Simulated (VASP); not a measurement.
Set up this calculation in VASP 6.6.1, as the native input.

```
Task                   : single point
Functional             : LDA
Potentials or basis    : VASP PAW LDA potentials, release 64 (Ga_d, Pt)
Cutoff                 : 520 eV
k mesh                 : 9 × 9 × 9
Occupations            : fermi-dirac, width 0.05 eV
Spin                   : no spin polarisation
Dipole correction      : no
Further INCAR settings : ALGO = Normal; EDIFF = 1e-06; NBANDS = 30
```

The structure of GaPt3 lies in POSCAR:

```
GaPt3
1.0
    3.8637768010      0.0000000000      0.0000000000
    0.0000000000      3.8637768010      0.0000000000
    0.0000000000      0.0000000000      3.8637768010
Ga Pt
1 3
Direct
    0.0000000000      0.0000000000      0.0000000000
    0.0000000000      0.5000000000      0.5000000000
    0.5000000000      0.5000000000      0.0000000000
    0.5000000000      0.0000000000      0.5000000000
```

The input as run:

INCAR

```
SYSTEM = GaPt3
PREC = Accurate ; ENCUT = 520
EDIFF = 1E-6 ; ISMEAR = -1
SIGMA = 0.05 ; LREAL = .False.
LASPH = .True. ; NELM = 80
ALGO = Normal ; ISIF = 2
LWAVE = .False. ; LCHARG = .False.
NBANDS = 30
```

KPOINTS

```
Automatic mesh
0
Gamma
  9 9 9
  0 0 0
```

Potentials or basis: VASP PAW LDA potentials, release 64 (Ga_d, Pt).

Launch:

```console
$ cat potpaw_LDA.64/Ga_d/POTCAR potpaw_LDA.64/Pt/POTCAR > POTCAR
$ mpirun -np 1 vasp_std > vasp.out
```

Results of the run:

The pressure is 0.9 GPa and the band gap on the k mesh is zero (an odd number of electrons rules out a gap without spin polarisation).

Caveat: spin-orbit coupling is left out, which moves the levels of the heavy elements.

Run time: 40 s on 1 thread of Intel Xeon 8481C, on a shared host, peak memory 0.19 GiB.
